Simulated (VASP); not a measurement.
Set up this calculation in VASP 6.6.1, as the native input.

- Task: single point
- Functional: revPBE
- Dispersion: D3(BJ)
- Potentials or basis: VASP PAW PBE potentials, release 64 (Te, Pt)
- Cutoff: 400 eV
- k mesh: 9 × 9 × 1
- Occupations: gaussian, width 0.05 eV
- Spin: no spin polarisation
- Hubbard terms: Pt d U = 6.0 eV
- Dipole correction: yes
- Further INCAR settings: ALGO = Normal; EDIFF = 1e-06; NBANDS = 31; NELMDL = -8

The structure of Te2Pt lies in POSCAR:

```
Te2Pt
1.0
    3.9734936308      0.0000000000      0.0000000000
   -1.9867468154      3.4411464260      0.0000000000
    0.0000000000      0.0000000000     23.1334672236
Te Pt
4 2
Direct
    0.6666666667      0.3333333333      0.1945233698
    0.3333333333      0.6666666667      0.3162834841
    0.8333333333      0.6666666667      0.4861672270
    1.1666666667      0.3333333333      0.6079273413
    0.0000000000      0.0000000000      0.2554034269
    1.5000000000      1.0000000000      0.5470472842
```

One way to write it, as run:

INCAR

```
ALGO = Normal
DIPOL = 0.5 0.5 0.401
EDIFF = 1E-6
ENCUT = 400
GGA = RE
GGA_COMPAT = False
IDIPOL = 3
ISIF = 2
ISMEAR = 0
IVDW = 12
LASPH = True
LCHARG = False
LDAU = True
LDAUJ = 0 0
LDAUL = -1 2
LDAUPRINT = 1
LDAUTYPE = 2
LDAUU = 0 6
LDIPOL = True
LMAXMIX = 4
LREAL = False
LWAVE = False
NBANDS = 31
NELM = 200
NELMDL = -8
PREC = Accurate
SIGMA = 0.05
```

KPOINTS

```
k-points
0
Gamma
  9 9 1
```

Potentials or basis: VASP PAW PBE potentials, release 64 (Te, Pt).

Command:

```bash
$ cat potpaw_PBE.64/Te/POTCAR potpaw_PBE.64/Pt/POTCAR > POTCAR
$ mpirun -np 1 vasp_std > vasp.out
```

It gave:

The largest force is 0.309 eV/Å. The band gap on the k mesh is 0.27 eV (least direct gap 0.61 eV). The dispersion energy per atom is -0.753 eV.

Caveat: the PAW data sets were made with another functional, which shifts forces and pressure a little; spin-orbit coupling is left out, which moves the levels of the heavy elements; the U is typed as a test and isn't derived for this compound.

Wall time 4.4 min on 1 thread of Oxide Virtual Turin-like Processor, on a shared host, peak memory 0.4 GiB.
